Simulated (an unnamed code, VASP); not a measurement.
**LuBe3: VASP beside the unnamed code**

File INCAR:

```
SYSTEM = LuBe3
PREC = Accurate ; ENCUT = 520
EDIFF = 1E-6 ; ISMEAR = 0
SIGMA = 0.1 ; LREAL = .False.
LASPH = .True. ; NELM = 100
ALGO = Normal ; ISIF = 2
LWAVE = .False. ; LCHARG = .False.
GGA = PE ; NBANDS = 24
```

File KPOINTS:

```
Automatic mesh
0
Gamma
  14 14 14
  0 0 0
```

The input POSCAR:

```
LuBe3
1.0
    0.0000000000      2.9381592971      2.9381592971
    2.9381592971      0.0000000000      2.9381592971
    2.9381592971      2.9381592971      0.0000000000
Lu Be
1 3
Direct
    0.0000000000      0.0000000000      0.0000000000
    0.5000000000      0.5000000000      0.5000000000
    0.2500000000      0.2500000000      0.2500000000
    0.7500000000      0.7500000000      0.7500000000
```

Input for the unnamed code:

```yaml
crystal:
  lattice:
    - [0.0, 2.9381592971, 2.9381592971]
    - [2.9381592971, 0.0, 2.9381592971]
    - [2.9381592971, 2.9381592971, 0.0]
  atoms:
    - { symbol: Lu, position: [0.0, 0.0, 0.0] }
    - { symbol: Be, position: [0.5, 0.5, 0.5] }
    - { symbol: Be, position: [0.25, 0.25, 0.25] }
    - { symbol: Be, position: [0.75, 0.75, 0.75] }
basis:
  ecutwfc: 420
kpoints:
  mp_grid: { grid: [14, 14, 14] }
  band_path:
    path:
      - [[0.0, 0.0, 0.0], [0.5, 0.0, 0.5], [0.625, 0.25, 0.625]]
      - [[0.375, 0.375, 0.75], [0.0, 0.0, 0.0], [0.5, 0.5, 0.5], [0.5, 0.25, 0.75], [0.5, 0.0, 0.5]]
    npoints: 14
hamiltonian:
  xc: pbe
scf:
  occupations: { method: gaussian, width: 0.1 }
  n_extra_bands: 10
output:
  forces: true
  stress: true
  eigenvalues: true
  populations: true
  dos: { projected: true, de: 0.02, nscf_kmesh: { grid: [17, 17, 17] } }
  bader: true
  write_density: true
  write_potential: true
  elf: true
  volumetric_format: npy
```

Alike in both runs: task single point; functional PBE; k mesh 14 × 14 × 14; occupations gaussian, width 0.1 eV; no spin polarisation.

|  | VASP | unnamed code |
| --- | --- | --- |
| version | VASP 6.6.1 | unnamed code |
| potentials or method | VASP PAW PBE potentials, release 64 (Lu, Be) | scalar-relativistic, plane waves, PAW |
| plane-wave cutoff (eV) | 520 | 420 |
| valence electrons in the cell | 31 | 31 |

VASP gave:

```
gap on the k mesh at the Fermi level (eV) : none
pressure (GPa)                            : 0.3
```

**Question.** What did the unnamed code give for the same quantities?

**Answer.** gap on the k mesh at the Fermi level (eV): none; pressure (GPa): 0.0.

A gap of «none» marks a metal or a gap that the smearing closes.

Spin-orbit coupling is off throughout.

Time and hardware:

|  | VASP | unnamed code |
| --- | --- | --- |
| wall time | not given | 40 s |
| run on | 1 core | 1 thread |
| processor | Intel Xeon 8259CL | Arm Neoverse V2 |
| launch command | `mpirun -np 1 vasp_std > vasp.out` | `dft run input.yaml --threads 1 --pin off --max-ram 2560MiB --backend cpu --events-out ev --progress --plain --runs-dir out` |

Each time is that of a single run on a shared host, so it is rough. A run may also have computed things that aren't shown. The unnamed code was a development build. These times show the scale of the cost.
